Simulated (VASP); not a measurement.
MnAs:

```
CELL_PARAMETERS angstrom
1.58584 0.91559 3.89741
-1.58584 0.91559 3.89741
0.00000 -1.83117 3.89741
ATOMIC_POSITIONS crystal
Mn 0.50000 0.50000 0.50000
As 0.00000 0.00000 0.00000
```

The cell was generated, and may not be a known phase.

* Program: VASP 6.6.1
* Task: relaxation of cell and atoms
* Functional: PBE
* Potentials or basis: VASP PAW PBE potentials, release 64 (Mn_pv, As)
* Cutoff: 600 eV
* k mesh: 7 × 7 × 7
* Occupations: gaussian, width 0.2 eV
* Spin: collinear spin, ferromagnetic start
* Starting moments: [4.0, 0.0] μB

At the start: pressure -4.1 GPa; volume 16.98 Å³/atom.

Q: How do energy, volume and symmetry change on relaxing?

A: Over 8 steps the energy falls by 220.3 meV/atom and the volume is 17.11 Å³/atom (+0.8 %); space group R-3m (No. 166, to 0.1 Å) before, Fm-3m (No. 225, to 0.1 Å); moment 3.66 μB per cell.

Step by step:
```
step  energy change (eV)  largest force (eV/Å)  pressure (GPa)  volume (Å³)
   1              0.0000                0.0000           -4.14        33.95
   2             -0.1290                0.0000            0.65        31.80
   3             -0.1521                0.0000            4.81        30.67
   4             -0.2610                0.0000            4.74        31.72
   5             -0.4290                0.0000            1.56        33.78
   6             -0.1066                0.0000           -3.95        35.63
   7             -0.4287                0.0000           -0.33        34.57
   8             -0.4407                0.0000            0.47        34.22
```

Final structure:
```
Mn As
1.0
     1.82391    1.05304    2.96920
    -1.82391    1.05304    2.96920
     0.00000   -2.10607    2.96920
Mn As
1 1
Direct
  0.50000 0.50000 0.50000
  0.00000 0.00000 0.00000
```

Caveat: a cell axis changed by over 15 % at a fixed basis, so the end point is rough; a cell with one magnetic atom can't hold antiferromagnetic order, which such compounds often take.

Timing: the PBE cell relaxation behind this (2 atoms in its input) took 7.6 min on one MPI rank of Intel Xeon Platinum 8259CL (Skylake/Cascade Lake). The command was `mpirun -np 1 vasp_std > vasp.out`. The host was shared with other jobs.
